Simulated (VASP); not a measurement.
# Sr5Ca3Ti8O24 (P1) in VASP: single point with HSE06

Aim: the single point of Sr5Ca3Ti8O24 with HSE06.

All numbers are computed with VASP 6.6.1; they aren't measurements. Logs are shortened: lines on timing, memory, paths and dates and some standing lists are left out, and cuts for length are marked.

## (1) The cell of the first run

The typed cell holds 40 atoms: a = 7.730 Å, b = 7.730 Å, c = 7.730 Å, α = 90.00°, β = 90.00°, γ = 90.00°.

## (2) Single point, HSE06

POSCAR

```
Sr5Ca3Ti8O24
1.0
    7.7297770000      0.0000000000      0.0000000000
    0.0000000000      7.7297770000      0.0000000000
    0.0000000000      0.0000000000      7.7297770000
Sr Ca Ti O
5 3 8 24
Direct
    0.9903910000      0.9984670000      0.9915910000
    0.9919660000      0.9985520000      0.4910260000
    0.0045790000      0.4956680000      0.0036700000
    0.0043950000      0.4965910000      0.5012040000
    0.5036920000      0.4964620000      0.0070720000
    0.4874980000      0.9946200000      0.9753150000
    0.4816160000      0.9933120000      0.4874110000
    0.5097590000      0.4928800000      0.5040920000
    0.2506800000      0.2435050000      0.2446080000
    0.2484510000      0.2439310000      0.7442610000
    0.2489890000      0.7461570000      0.2454310000
    0.2489180000      0.7460890000      0.7432090000
    0.7409340000      0.2433920000      0.2492400000
    0.7452990000      0.2436920000      0.7441510000
    0.7422580000      0.7457140000      0.2481800000
    0.7443360000      0.7471440000      0.7440780000
    0.2685650000      0.2710640000      0.0001090000
    0.2420790000      0.2236090000      0.4994500000
    0.2826150000      0.7344830000      0.0005910000
    0.2312530000      0.7801340000      0.5003720000
    0.7313840000      0.2248300000      0.0039260000
    0.7630080000      0.2811270000      0.5034950000
    0.7197760000      0.7819740000      0.0047720000
    0.7771540000      0.7277130000      0.5040330000
    0.0030750000      0.2236540000      0.2394670000
    0.0038710000      0.2773250000      0.7631960000
    0.0038760000      0.7802810000      0.2300210000
    0.0048880000      0.7267160000      0.7751570000
    0.5023070000      0.2888110000      0.2739340000
    0.5025940000      0.2173330000      0.7339480000
    0.5028970000      0.7180050000      0.2888340000
    0.5036040000      0.7886010000      0.7227360000
    0.2964050000      0.0019150000      0.2281890000
    0.2324690000      0.0016290000      0.7764140000
    0.2261970000      0.5025310000      0.2667070000
    0.2861560000      0.5024180000      0.7213440000
    0.7203290000      0.0029440000      0.2877770000
    0.7822320000      0.0026210000      0.7329360000
    0.7771520000      0.5037010000      0.2277280000
    0.7220970000      0.5035250000      0.7724080000
```

INCAR.step1

```
  PREC = Accurate
  ENCUT = 520
  EDIFF = 1E-5
  ISMEAR = -1
  SIGMA = 0.05
  LREAL = Auto
  LASPH = T
  NELM = 60
  ALGO = Normal
  ISIF = 2
  LWAVE = T
  LCHARG = F
  GGA = PE
  NBANDS = 186
```

INCAR.step2

```
  PREC = Accurate
  ENCUT = 520
  EDIFF = 1E-6
  ISMEAR = -1
  SIGMA = 0.05
  LREAL = Auto
  LASPH = T
  NELM = 60
  ALGO = Normal
  ISIF = 2
  LWAVE = F
  LCHARG = F
  GGA = PE
  LHFCALC = T
  HFSCREEN = 0.2079
  PRECFOCK = Fast
  ISTART = 1
  NBANDS = 186
```

KPOINTS

```
Automatic mesh
0
Gamma
  1 1 1
```

Potentials or basis: VASP PAW PBE potentials, release 64 (Sr_sv, Ca_sv, Ti_sv, O).

Started as:

```sh
$ cat potpaw_PBE.64/Sr_sv/POTCAR potpaw_PBE.64/Ca_sv/POTCAR potpaw_PBE.64/Ti_sv/POTCAR potpaw_PBE.64/O/POTCAR > POTCAR
$ cp INCAR.step1 INCAR
$ mpirun -np 1 vasp_gam > vasp.out
$ cp INCAR.step2 INCAR
$ mpirun -np 1 vasp_gam > vasp.out
```

OUTCAR:

```text
PREC = Accurate
   ENCUT = 520
   EDIFF = 1E-6
   ISMEAR = -1
   LREAL = Auto
   LASPH = T
   NELM = 60
   ISIF = 2
   GGA = PE
   LHFCALC = T
   HFSCREEN = 0.2079
   PRECFOCK = Fast
   ISTART = 1

 ion  position               nearest neighbor table
   1  0.990  0.998  0.992-  27 2.50  34 2.50  38 2.57  25 2.59  21 2.66  23 2.68  28 2.69  26 2.79
                            33 2.99  17 3.01  19 3.04  37 3.10  14 3.29  16 3.32  10 3.35  13 3.36
   2  0.992  0.999  0.491-  38 2.48  20 2.51  18 2.60  25 2.61  37 2.62  27 2.63  24 2.67  22 2.81
                            34 2.88  26 3.01  28 3.04  33 3.11  13 3.29  14 3.32  15 3.33   9 3.35
   3  0.005  0.496  0.004-  39 2.47  26 2.51  28 2.51  35 2.66  17 2.68  25 2.78  27 2.81  40 2.82
                            19 2.83  21 2.97  36 3.08  23 3.12  11 3.29   9 3.30  10 3.37  12 3.37
   4  0.004  0.497  0.501-  35 2.50  22 2.50  24 2.51  26 2.64  39 2.75  36 2.76  28 2.77  18 2.80
                            20 2.81  25 2.92  40 3.03  27 3.03  12 3.28  10 3.30  11 3.35  16 3.36
   5  0.504  0.496  0.007-  40 2.48  19 2.51  17 2.52  29 2.61  39 2.72  21 2.74  23 2.77  31 2.77
                            36 2.78  35 2.94  30 3.02  32 3.15  15 3.25  13 3.27  11 3.32   9 3.32
   6  0.487  0.995  0.975-  23 2.44  33 2.45  34 2.50  32 2.52  30 2.54  19 2.57   1 3.84   5 3.86
                             5 3.89   1 3.89
   7  0.482  0.993  0.487-  37 2.41  32 2.42  33 2.46  20 2.54  18 2.57   2 3.79   2 3.95
   8  0.510  0.493  0.504-  29 2.38  31 2.41  36 2.41  22 2.55   4 3.82   5 3.84   5 3.89   4 3.91

   9  0.251  0.244  0.245-  33 1.90  17 1.91  25 1.92  18 1.98  29 1.99  35 2.02   3 3.30   5 3.32
                             2 3.35   4 3.37   1 3.39
  10  0.248  0.244  0.744-  34 1.89  18 1.90  26 1.91  30 1.98  17 1.99  36 2.03   4 3.30   1 3.35
                             2 3.37   3 3.37   5 3.44
  11  0.249  0.746  0.245-  35 1.90  19 1.91  27 1.92  20 1.99  31 2.00  33 2.02   3 3.29   5 3.32
                             4 3.35   2 3.37   1 3.41
  12  0.249  0.746  0.743-  20 1.90  28 1.91  36 1.91  34 2.00  32 2.00  19 2.01   4 3.28   3 3.37
                             1 3.39   2 3.40   5 3.43
  13  0.741  0.243  0.249-  29 1.89  37 1.89  21 1.90  22 1.99  25 2.03  39 2.04   5 3.27   2 3.29
                             1 3.36   3 3.40   4 3.43
  14  0.745  0.244  0.744-  38 1.89  22 1.89  30 1.89  21 2.02  26 2.02  40 2.03   1 3.29   2 3.32
                             4 3.37   5 3.38   3 3.44
  15  0.742  0.746  0.248-  31 1.89  39 1.90  23 1.91  24 2.00  37 2.02  27 2.04   5 3.25   2 3.33
                             3 3.38   1 3.38   4 3.41
  16  0.744  0.747  0.744-  24 1.88  32 1.90  40 1.90  38 2.00  28 2.03  23 2.04   1 3.32   2 3.36
[... 11 lines left out ...]
  27  0.004  0.780  0.230-  11 1.92  15 2.04   1 2.50   2 2.63   3 2.81   4 3.03
  28  0.005  0.727  0.775-  12 1.91  16 2.03   3 2.51   1 2.69   4 2.77   2 3.04
  29  0.502  0.289  0.274-  13 1.89   9 1.99   8 2.38   5 2.61
  30  0.503  0.217  0.734-  14 1.89  10 1.98   6 2.54   5 3.02
  31  0.503  0.718  0.289-  15 1.89  11 2.00   8 2.41   5 2.77
  32  0.504  0.789  0.723-  16 1.90  12 2.00   7 2.42   6 2.52   5 3.15
  33  0.296  0.002  0.228-   9 1.90  11 2.02   6 2.45   7 2.46   1 2.99   2 3.11
  34  0.232  0.002  0.776-  10 1.89  12 2.00   6 2.50   1 2.50   2 2.88
  35  0.226  0.503  0.267-  11 1.90   9 2.02   4 2.50   3 2.66   5 2.94
[... 222 lines left out ...]
   NKREDX  =     1    reduce k-point grid by
   NKREDY  =     1    reduce k-point grid by
   NKREDZ  =     1    reduce k-point grid by
   AEXX    =    0.2500 exact exchange contribution
   HFSCREEN=    0.2079 screening length (either q_TF or 0.3 A-1)
   HFSCREENC=   0.2079 screening length for correlation (either q_TF or 0.3 A-1)
   ENCUTFOCK=  -1.0 apply spherical cutoff to Coloumb kernel
   IVDW    =     0    specifies the selected vdW correction
   LEPSILON=     F    determine dielectric tensor
   LRPA    =     F    only Hartree local field effects (RPA)
 non-spin polarized calculation
  energy-cutoff  :      520.00
  volume of cell :      461.85
 maximum number of plane-waves:      6267
 NGX is ok and might be reduce to    60

 number of electron     319.9999964 magnetization

 Free energy of the ion-electron system (eV)
  ---------------------------------------------------
  ext. energy  EPLUGINS =         0.00000000
  ---------------------------------------------------
  free energy    TOTEN  =      -386.21930064 eV

  energy without entropy =     -386.21930064  energy(sigma->0) =     -386.21930064

 E-fermi :   4.5038     XC(G=0):  -9.2982

 val. band max:        3.0855161778   @ k =   0.0000   0.0000   0.0000
 cond. band min:       6.6920848819   @ k =   0.0000   0.0000   0.0000
 fundamental gap:      3.6065687041
 Fermi energy:         4.5037975596

 k-point     1 :       0.0000    0.0000    0.0000
  band No.  band energies     occupation
      1     -57.7659      2.00000
      2     -57.7635      2.00000
      3     -57.7469      2.00000
      4     -57.7368      2.00000
      5     -57.7227      2.00000
      6     -57.7086      2.00000
[... 164 lines left out ...]
    171       8.3709      0.00000
    172       8.4033      0.00000
 [bands above 172 left out]

------------------------ aborting loop because EDIFF is reached ----------------------------------------

  FORCE on cell =-STRESS in cart. coord.  units (eV):
  Direction    XX          YY          ZZ          XY          YZ          ZX
  --------------------------------------------------------------------------------------
  -------------------------------------------------------------------------------------
  Total        6.5557618      5.0635400      8.0671261      0.3271580      0.1732493      0.1717929
  in kB       22.7422198     17.5656383     27.9852078      1.1349250      0.6010094      0.5959570
  external PRESSURE =      22.7643553 kB  Pullay stress =       0.0000000 kB

 VOLUME and BASIS-vectors are now :
 -----------------------------------------------------------------------------
  energy-cutoff  :      520.00
  volume of cell :      461.85
      direct lattice vectors                 reciprocal lattice vectors
     7.729777000  0.000000000  0.000000000     0.129369838  0.000000000  0.000000000
     0.000000000  7.729777000  0.000000000     0.000000000  0.129369838  0.000000000
     0.000000000  0.000000000  7.729777000     0.000000000  0.000000000  0.129369838

 POSITION                                       TOTAL-FORCE (eV/Angst)
 -----------------------------------------------------------------------------------
      7.65550      7.71793      7.66478        -0.008780     -0.003168     -0.023986
      7.66768      7.71858      3.79552         0.019816     -0.016289     -0.016494
      0.03539      3.83140      0.02837         0.000186     -0.021469     -0.017486
      0.03397      3.83854      3.87420        -0.045123     -0.009067     -0.000555
      3.89343      3.83754      0.05466        -0.033177     -0.025329      0.001071
      3.76825      7.68819      7.53897         0.022897      0.006818      0.023503
[... 32 lines left out ...]
      6.00721      3.89350      1.76029         0.337230      0.522584      0.217476
      5.58165      3.89214      5.97054         0.235317      0.461005      0.366047
 -----------------------------------------------------------------------------------
    total drift:                               -0.050903     -0.031794     -0.016241

  FREE ENERGIE OF THE ION-ELECTRON SYSTEM (eV)
  ---------------------------------------------------
  free  energy   TOTEN  =      -386.2193006386 eV

  energy  without entropy=     -386.2193006386  energy(sigma->0) =     -386.21930064
```

OUTCAR.step1:

```text
PREC = Accurate
   ENCUT = 520
   EDIFF = 1E-5
   ISMEAR = -1
   LREAL = Auto
[... 505 lines left out ...]
      3.89343      3.83754      0.05466        -0.028563     -0.024310     -0.008542
      3.76825      7.68819      7.53897         0.018746      0.010823      0.024548
[... 32 lines left out ...]
      6.00721      3.89350      1.76029         0.480221      0.462923      0.210128
      5.58165      3.89214      5.97054         0.219700      0.420599      0.486947
 -----------------------------------------------------------------------------------
    total drift:                               -0.036630     -0.024682     -0.005561

  FREE ENERGIE OF THE ION-ELECTRON SYSTEM (eV)
  ---------------------------------------------------
  free  energy   TOTEN  =      -316.6587527327 eV

  energy  without entropy=     -316.6587527251  energy(sigma->0) =     -316.65875273
```

OSZICAR.step1:

```text
N       E                     dE             d eps       ncg     rms          rms(c)
DAV:   1     0.599430400293E+04    0.59943E+04   -0.17816E+05   372   0.207E+03
DAV:   2     0.931059744563E+03   -0.50632E+04   -0.49047E+04   412   0.626E+02
DAV:   3    -0.269723987797E+03   -0.12008E+04   -0.11306E+04   460   0.269E+02
DAV:   4    -0.394729831507E+03   -0.12501E+03   -0.12447E+03   536   0.926E+01
DAV:   5    -0.401570493232E+03   -0.68407E+01   -0.68360E+01   624   0.206E+01    0.768E+01
DAV:   6    -0.313507891175E+03    0.88063E+02   -0.51101E+02   512   0.834E+01    0.445E+01
DAV:   7    -0.316867293232E+03   -0.33594E+01   -0.78962E+01   456   0.251E+01    0.286E+01
DAV:   8    -0.317747222433E+03   -0.87993E+00   -0.17632E+01   504   0.187E+01    0.110E+01
DAV:   9    -0.316623264637E+03    0.11240E+01   -0.61315E+00   496   0.105E+01    0.254E+00
DAV:  10    -0.316666435251E+03   -0.43171E-01   -0.75788E-01   576   0.277E+00    0.164E+00
DAV:  11    -0.316660918142E+03    0.55171E-02   -0.12947E-01   544   0.159E+00    0.660E-01
DAV:  12    -0.316659398581E+03    0.15196E-02   -0.56235E-02   496   0.808E-01    0.350E-01
DAV:  13    -0.316658561479E+03    0.83710E-03   -0.86509E-03   528   0.414E-01    0.121E-01
DAV:  14    -0.316658701638E+03   -0.14016E-03   -0.15864E-03   552   0.147E-01    0.568E-02
DAV:  15    -0.316658737068E+03   -0.35430E-04   -0.34809E-04   528   0.786E-02    0.290E-02
DAV:  16    -0.316658753776E+03   -0.16708E-04   -0.97357E-05   456   0.354E-02    0.188E-02
DAV:  17    -0.316658752733E+03    0.10435E-05   -0.24907E-05   256   0.232E-02
   1 F= -.31665875E+03 E0= -.31665875E+03  d E =-.763585E-08
```

Wall time 23 min (1 thread of Intel Xeon 8481C, shared host); peak memory 0.68 GiB.

What came out:

```
Free energy            : -386.2193 eV
Pressure               : 2.3 GPa
Largest force          : 1.943 eV/Å
Band gap on the k mesh : 3.61 eV
```

Forces in eV/Å, atoms in the order of the input:
```
Sr  -0.009 -0.003 -0.024
Sr   0.020 -0.016 -0.016
Sr   0.000 -0.021 -0.017
Sr  -0.045 -0.009 -0.001
Sr  -0.033 -0.025  0.001
Ca   0.023  0.007  0.024
Ca  -0.009  0.005  0.029
Ca   0.001  0.014 -0.030
Ti  -0.767 -1.160 -0.888
Ti  -1.129 -0.777 -0.655
Ti  -1.048 -0.918 -0.855
Ti  -1.036 -1.240 -0.804
Ti  -1.117 -1.318 -0.889
Ti  -0.822 -1.037 -1.157
Ti  -1.027 -0.905 -1.183
Ti  -1.033 -1.096 -1.059
O    0.275  0.246  0.373
O    0.175  0.139  0.390
O    0.273  0.352  0.368
O    0.248  0.426  0.415
O    0.136  0.291  0.479
O    0.242  0.421  0.506
O    0.182  0.349  0.511
O    0.253  0.234  0.538
O    0.443  0.350  0.265
O    0.472  0.254  0.242
O    0.489  0.179  0.350
O    0.486  0.275  0.228
O    0.415  0.457  0.373
O    0.484  0.086  0.146
O    0.461  0.077  0.452
O    0.486  0.399  0.178
O    0.442  0.498  0.023
O    0.257  0.517  0.248
O    0.291  0.489  0.154
O    0.418  0.421  0.138
O    0.201  0.531  0.303
O    0.329  0.525  0.262
O    0.337  0.523  0.217
O    0.235  0.461  0.366
```

Levels at points of the mesh, in eV from the valence-band top:
```tsv
k point	band 156	band 157	band 158	band 159	band 160	band 161	band 162	band 163	band 164	band 165
(0.00, 0.00, 0.00)	-0.14	-0.09	-0.07	-0.03	0.00	3.61	3.62	3.71	3.76	3.81
```

Caveat: the k points lie up to 0.81 Å⁻¹ apart; the PAW data sets were made with another functional, which shifts forces and pressure a little. A k mesh can miss the band edges.
